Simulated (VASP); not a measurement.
Input of a VASP 6.6.1 run:

The input POSCAR:

```
CuI
1.0
    0.0359686952      3.0178775187      3.0178775187
    3.0178775187      0.0359686952      3.0178775187
    3.0178775187      3.0178775187      0.0359686952
Cu I
1 1
Direct
    0.0013850234      0.0013850234      0.0013850234
    0.2486149766      0.2486149766      0.2486149766
```

File INCAR.step1:

```
SYSTEM = CuI
ALGO = Normal
EDIFF = 1E-5
ENCUT = 520
GGA = PE
ISIF = 2
ISMEAR = 0
KPAR = 2
LASPH = .True.
LCHARG = .False.
LREAL = .False.
LWAVE = .True.
NBANDS = 16
NELM = 100
PREC = Accurate
SIGMA = 0.01
```

File INCAR.step2:

```
SYSTEM = CuI
ALGO = Normal
EDIFF = 1E-7
ENCUT = 520
GGA = PE
HFSCREEN = 0.2079
ISIF = 2
ISMEAR = 0
ISTART = 1
KPAR = 2
LASPH = .True.
LCHARG = .False.
LHFCALC = .True.
LREAL = .False.
LWAVE = .False.
NBANDS = 16
NELM = 100
PREC = Accurate
PRECFOCK = Normal
SIGMA = 0.01
```

File KPOINTS:

```
k-points
0
Gamma
  6 6 6
  0 0 0
```

Potentials or basis: VASP PAW PBE potentials, release 64 (Cu, I).

Launch:

```console
$ cat potpaw_PBE.64/Cu/POTCAR potpaw_PBE.64/I/POTCAR > POTCAR
$ cp INCAR.step1 INCAR
$ mpirun -np 2 vasp_std > vasp.out
$ cp INCAR.step2 INCAR
$ mpirun -np 2 vasp_std > vasp.out
```

(1) What does it give for the pressure?

(2) Predict the band gap on the k mesh.

Answers

(1) 1.8 GPa.

(2) 2.63 eV.

Caveat: the cell differs from its parent crystal (epitaxial 111 strain -1.0%); the PAW data sets were made with another functional, which shifts forces and pressure a little; spin-orbit coupling is left out, which moves the levels of the heavy elements.

Cost: the HSE06 single point behind this (2 atoms in its input) needed 51 min on 2 MPI ranks of Intel Xeon Platinum 8259CL (Skylake/Cascade Lake). The host was shared with other jobs.
